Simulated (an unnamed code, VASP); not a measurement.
**One calculation of CoBiC, two programs**

File INCAR:

```
SYSTEM = CoBiC
PREC     = Accurate       ! precision mode
ENCUT    = 600            ! plane-wave cutoff, eV
EDIFF    = 1E-7           ! SCF threshold, eV
ISMEAR   = 0              ! smearing method
SIGMA    = 0.1            ! smearing width, eV
LREAL    = .False.        ! projectors in reciprocal space
LASPH    = .True.         ! aspherical terms in the spheres
NELM     = 120            ! most SCF steps
ALGO     = Normal         ! electronic algorithm
ISIF     = 3              ! what is computed and relaxed
LWAVE    = .False.        ! write WAVECAR
LCHARG   = .False.        ! write CHGCAR
GGA      = PE             ! functional
IBRION   = 2              ! ionic algorithm
NSW      = 100            ! ionic steps
EDIFFG   = -0.01          ! ionic threshold
GGA_COMPAT= .False.      
NELMIN   = 4
```

File KPOINTS:

```
Automatic mesh
0
Gamma
  12 12 4
  0 0 0
```

The input POSCAR:

```
CoBiC
1.0
    3.1101673414      0.0000000000      0.0000000000
    0.0000000000      3.1101673414      0.0000000000
    0.0000000000      0.0000000000     10.2724481230
Co Bi C
2 2 2
Direct
    0.5000000000      0.0000000000      0.1079645144
    0.0000000000      0.5000000000      0.8920354856
    0.5000000000      0.0000000000      0.6839218760
    0.0000000000      0.5000000000      0.3160781240
    0.0000000000      0.0000000000      0.0000000000
    0.5000000000      0.5000000000      0.0000000000
```

Input for the unnamed code:

```yaml
crystal:
  lattice:
    - [3.1101673414, 0.0, 0.0]
    - [0.0, 3.1101673414, 0.0]
    - [0.0, 0.0, 10.272448123]
  atoms:
    - { symbol: Co, position: [0.5, 0.0, 0.1079645144] }
    - { symbol: Co, position: [0.0, 0.5, 0.8920354856] }
    - { symbol: Bi, position: [0.5, 0.0, 0.683921876] }
    - { symbol: Bi, position: [0.0, 0.5, 0.316078124] }
    - { symbol: C, position: [0.0, 0.0, 0.0] }
    - { symbol: C, position: [0.5, 0.5, 0.0] }
basis:
  ecutwfc: 420
kpoints:
  mp_grid: { grid: [12, 12, 4] }
hamiltonian:
  xc: pbe
scf:
  occupations: { method: gaussian, width: 0.1 }
output:
  forces: true
  stress: true
  eigenvalues: true
relax:
  adjacent_minimum: "off"
  f_tol: 0.01
  max_steps: 80
  cell: { stress_tol: 0.05 }
```

Alike in both runs: task relaxation of cell and atoms; functional PBE; k mesh 12 × 12 × 4; occupations gaussian, width 0.1 eV; no spin polarisation.

|  | VASP | unnamed code |
| --- | --- | --- |
| version | VASP 6.6.1 | unnamed code |
| potentials or method | VASP PAW PBE potentials, release 64 (Co, Bi_d, C) | scalar-relativistic, plane waves, PAW |
| plane-wave cutoff (eV) | 600 | 420 |
| valence electrons in the cell | 56 | 72 |

```tsv
	VASP	unnamed code	unnamed code less VASP
gap on the k mesh at the Fermi level, each at its own relaxed structure (eV)	none	none	-
relaxed volume (Å³/atom)	16.47	16.50	+0.028
relaxed length of the cell vector where the two differ most in proportion (Å)	10.204	10.215	+0.0110
```

A gap of «none» marks a metal or a gap that the smearing closes. VASP's potentials hold 56 valence electrons a cell and the unnamed code's 72, so a difference there can come from the potentials and not from the codes.

Neither program's run includes spin-orbit coupling.

How long it took:

- unnamed code: 117 s of wall time on 1 thread of an Intel Xeon at 2.7 GHz, started by `dft run input.yaml --threads 1 --pin off --max-ram 2560MiB --backend cpu --events-out ev --progress --plain --runs-dir out`.

Each run was timed once on a host shared with other jobs, which can slow it. The unnamed code's time covers its whole relaxation, of 5 steps. The unnamed code was a development build. These times show the scale of the cost.
